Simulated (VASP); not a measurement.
# SiO2 (Fm-3m) in VASP: notebook, part 2 of 2

VASP 6.6.1. The steps go on from the part before.

### Step 3. Relaxation of cell and atoms, PBE

Input file INCAR:

```
SYSTEM = SiO2
PREC     = Accurate       ! precision mode
ENCUT    = 600            ! plane-wave cutoff, eV
EDIFF    = 1E-6           ! SCF threshold, eV
ISMEAR   = 0              ! smearing method
SIGMA    = 0.02           ! smearing width, eV
LREAL    = .False.        ! projectors in reciprocal space
LASPH    = .True.         ! aspherical terms in the spheres
NELM     = 60             ! most SCF steps
ALGO     = Normal         ! electronic algorithm
ISIF     = 3              ! what is computed and relaxed
LWAVE    = .False.        ! write WAVECAR
LCHARG   = .False.        ! write CHGCAR
GGA      = PE             ! functional
IBRION   = 2              ! ionic algorithm
NSW      = 80             ! ionic steps
EDIFFG   = -0.01          ! ionic threshold
```

Input file KPOINTS:

```
regular mesh
0
Gamma
  10 10 10
  0 0 0
```

Input file POSCAR:

```
SiO2
1.0
    0.0000000000      2.2899021625      2.2899021625
    2.2899021625      0.0000000000      2.2899021625
    2.2899021625      2.2899021625      0.0000000000
Si O
1 2
Direct
    0.0000000000      0.0000000000      0.0000000000
    0.2500000000      0.2500000000      0.2500000000
    0.7500000000      0.7500000000      0.7500000000
```

Potentials or basis: VASP PAW PBE potentials, release 64 (Si, O).

Launch:

```bash
$ cat potpaw_PBE.64/Si/POTCAR potpaw_PBE.64/O/POTCAR > POTCAR
$ mpirun -np 1 vasp_std > vasp.out
```

OUTCAR:

```text
SYSTEM = SiO2
   PREC = Accurate
   ENCUT = 600
   EDIFF = 1E-6
   ISMEAR = 0
   LREAL = .False.
   LASPH = .True.
   NELM = 60
   ISIF = 3
   GGA = PE
   IBRION = 2
   NSW = 80
   EDIFFG = -0.01

 ion  position               nearest neighbor table
   1  0.000  0.000  0.000-   3 1.98   3 1.98   3 1.98   2 1.98   3 1.98   2 1.98   2 1.98   2 1.98

   2  0.250  0.250  0.250-   1 1.98   1 1.98   1 1.98   1 1.98
   3  0.750  0.750  0.750-   1 1.98   1 1.98   1 1.98   1 1.98

  LATTYP: Found a face centered cubic cell.
 ALAT       =     4.5798043250
[... 549 lines left out ...]
     11      19.9192      0.00000
     12      19.9918      0.00000

 [... further k-points ...]
[... 5 lines left out ...]
  --------------------------------------------------------------------------------------
  -------------------------------------------------------------------------------------
  Total        0.0289534      0.0289534      0.0289534      0.0000000     -0.0000000     -0.0000000
  in kB        1.9316551      1.9316551      1.9316551      0.0000000     -0.0000000     -0.0000000
  external PRESSURE =       1.9316551 kB  Pullay stress =       0.0000000 kB

 VOLUME and BASIS-vectors are now :
 -----------------------------------------------------------------------------
  energy-cutoff  :      600.00
  volume of cell :       24.01
      direct lattice vectors                 reciprocal lattice vectors
     0.000000000  2.289902162  2.289902162    -0.218349940  0.218349940  0.218349940
     2.289902162  0.000000000  2.289902162     0.218349940 -0.218349940  0.218349940
     2.289902162  2.289902162  0.000000000     0.218349940  0.218349940 -0.218349940

 POSITION                                       TOTAL-FORCE (eV/Angst)
 -----------------------------------------------------------------------------------
      0.00000      0.00000      0.00000         0.000000     -0.000000      0.000000
      1.14495      1.14495      1.14495         0.000000      0.000000      0.000000
      3.43485      3.43485      3.43485        -0.000000     -0.000000     -0.000000
 -----------------------------------------------------------------------------------
    total drift:                                0.000000      0.000000      0.000000

  FREE ENERGIE OF THE ION-ELECTRON SYSTEM (eV)
  ---------------------------------------------------
  free  energy   TOTEN  =       -19.9355569157 eV

  energy  without entropy=      -19.9355569157  energy(sigma->0) =      -19.93555692

 reached required accuracy - stopping structural energy minimisation
```

CONTCAR:

```text
SiO2
   1.00000000000000
     0.0000000000000000    2.2899021624999998    2.2899021624999998
     2.2899021624999998    0.0000000000000000    2.2899021624999998
     2.2899021624999998    2.2899021624999998    0.0000000000000000
  Si              O
     1     2
Direct
     0.0000000000000000    0.0000000000000000    0.0000000000000000
     0.2500000000000000    0.2500000000000000    0.2500000000000000
     0.7500000000000000    0.7500000000000000    0.7500000000000000

  0.00000000E+00  0.00000000E+00  0.00000000E+00
  0.00000000E+00  0.00000000E+00  0.00000000E+00
  0.00000000E+00  0.00000000E+00  0.00000000E+00
```

Wall time 11 s (1 thread of Intel Xeon Platinum 8559C (Emerald Rapids), shared host); peak memory 0.15 GiB.

What came out:

```
Free energy             : -19.9356 eV
Pressure after relaxing : 0.2 GPa
Band gap on the k mesh  : 1.77 eV, indirect (least direct gap 2.02 eV)
```

Final structure:
```cif
data_structure
_symmetry_space_group_name_H-M 'P 1'
_symmetry_Int_Tables_number 1
_cell_length_a 3.2384
_cell_length_b 3.2384
_cell_length_c 3.2384
_cell_angle_alpha 60.000
_cell_angle_beta 60.000
_cell_angle_gamma 60.000
_cell_volume 24.01
loop_
_atom_site_label
_atom_site_type_symbol
_atom_site_fract_x
_atom_site_fract_y
_atom_site_fract_z
_atom_site_occupancy
Si1 Si 0.00000 0.00000 0.00000 1
O1 O 0.25000 0.25000 0.25000 1
O2 O 0.75000 0.75000 0.75000 1
```

Levels at points of the mesh, in eV from the valence-band top:
```
           k point  band 5  band 6  band 7  band 8  band 9  band 10  band 11  band 12
(0.00, 0.00, 0.00)   -5.59   -2.20   -2.20   -2.20    1.77     5.87     5.87     5.87
(0.50, 0.00, 0.00)   -5.07   -4.97   -4.31   -4.31    5.70     9.61     9.81     9.81
(0.50, 0.50, 0.00)   -7.89   -0.95   -0.95    0.00    2.02     7.87    11.00    12.35
```

Caveat: the relaxation stopped at its first step, so nothing moved. As with any semilocal functional, this PBE gap is likely too small.

### Step 4. Single point, PBE

Input file INCAR:

```
PREC = Accurate ; ENCUT = 520
EDIFF = 1E-6 ; ISMEAR = 0
SIGMA = 0.02 ; LREAL = False
LASPH = True ; NELM = 100
ALGO = Normal ; ISIF = 2
LWAVE = False ; LCHARG = False
GGA = PE ; NBANDS = 15
```

Input file KPOINTS:

```
Automatic mesh
0
Gamma
  10 10 10
```

Input file POSCAR:

```
SiO2
1.0
    0.0000000000      2.2901153498      2.2901153498
    2.2901153498      0.0000000000      2.2901153498
    2.2901153498      2.2901153498      0.0000000000
Si O
1 2
Direct
    0.0000000000      0.0000000000      0.0000000000
    0.2500000000      0.2500000000      0.2500000000
    0.7500000000      0.7500000000      0.7500000000
```

Launch:

```bash
$ cat potpaw_PBE.64/Si/POTCAR potpaw_PBE.64/O/POTCAR > POTCAR
$ mpirun -np 1 vasp_std > vasp.out
```

Run time: 11 s. Hardware: 1 thread of Intel Xeon Platinum 8259CL at 2.50GHz (Skylake/Cascade Lake), shared host; peak memory 0.14 GiB.

Results (log left out):

* Free energy: -19.9295 eV
* Pressure: 0.5 GPa
* Band gap on the k mesh: 1.76 eV, indirect (least direct gap 2.01 eV)

Levels at points of the mesh, in eV from the valence-band top:
```csv
k point,band 6,band 7,band 8,band 9,band 10,band 11
"(0.00, 0.00, 0.00)",-2.20,-2.20,-2.20,1.76,5.87,5.87
"(0.50, 0.00, 0.00)",-4.97,-4.31,-4.31,5.70,9.61,9.81
"(0.50, 0.50, 0.00)",-0.95,-0.95,0.00,2.01,7.87,11.00
```

A k mesh can miss the band edges. A hybrid or GW would open this gap; PBE tends to underestimate it.

### Step 5. Relaxation of cell and atoms, PBE

Input file INCAR:

```
SYSTEM = SiO2
PREC     = Accurate       ! precision mode
ENCUT    = 600            ! plane-wave cutoff, eV
EDIFF    = 1E-6           ! SCF threshold, eV
ISMEAR   = 0              ! smearing method
SIGMA    = 0.02           ! smearing width, eV
LREAL    = .False.        ! projectors in reciprocal space
LASPH    = .True.         ! aspherical terms in the spheres
NELM     = 60             ! most SCF steps
ALGO     = Normal         ! electronic algorithm
ISIF     = 3              ! what is computed and relaxed
LWAVE    = .False.        ! write WAVECAR
LCHARG   = .False.        ! write CHGCAR
GGA      = PE             ! functional
IBRION   = 2              ! ionic algorithm
NSW      = 80             ! ionic steps
EDIFFG   = -0.01          ! ionic threshold
```

Input file KPOINTS:

```
regular mesh
0
Gamma
  10 10 10
  0 0 0
```

Input file POSCAR:

```
SiO2
1.0
    0.0000000000      2.2899021700      2.2899021700
    2.2899021700      0.0000000000      2.2899021700
    2.2899021700      2.2899021700      0.0000000000
Si O
1 2
Direct
    0.0000000000      0.0000000000      0.0000000000
    0.2500000000      0.2500000000      0.2500000000
    0.7500000000      0.7500000000      0.7500000000
```

Launch:

```bash
$ cat potpaw_PBE.64/Si/POTCAR potpaw_PBE.64/O/POTCAR > POTCAR
$ mpirun -np 1 vasp_std > vasp.out
```

Wall time 22 s (1 thread of Intel Xeon Platinum 8259CL at 2.50GHz (Skylake/Cascade Lake), shared host); peak memory 0.15 GiB.

Results (log left out):

- Free energy: -19.9356 eV
- Pressure after relaxing: 0.2 GPa
- Band gap on the k mesh: 1.77 eV, indirect (least direct gap 2.02 eV)

Final structure:
```cif
data_structure
_symmetry_space_group_name_H-M 'P 1'
_symmetry_Int_Tables_number 1
_cell_length_a 3.2384
_cell_length_b 3.2384
_cell_length_c 3.2384
_cell_angle_alpha 60.000
_cell_angle_beta 60.000
_cell_angle_gamma 60.000
_cell_volume 24.01
loop_
_atom_site_label
_atom_site_type_symbol
_atom_site_fract_x
_atom_site_fract_y
_atom_site_fract_z
_atom_site_occupancy
Si1 Si 0.00000 0.00000 0.00000 1
O1 O 0.25000 0.25000 0.25000 1
O2 O 0.75000 0.75000 0.75000 1
```

Levels at points of the mesh, in eV from the valence-band top:
| k point | band 6 | band 7 | band 8 | band 9 | band 10 | band 11 |
| --- | --- | --- | --- | --- | --- | --- |
| (0.00, 0.00, 0.00) | -2.20 | -2.20 | -2.20 | 1.77 | 5.87 | 5.87 |
| (0.50, 0.00, 0.00) | -4.97 | -4.31 | -4.31 | 5.70 | 9.61 | 9.81 |
| (0.50, 0.50, 0.00) | -0.95 | -0.95 | 0.00 | 2.02 | 7.87 | 11.00 |

Caveat: the relaxation stopped at its first step, so nothing moved.
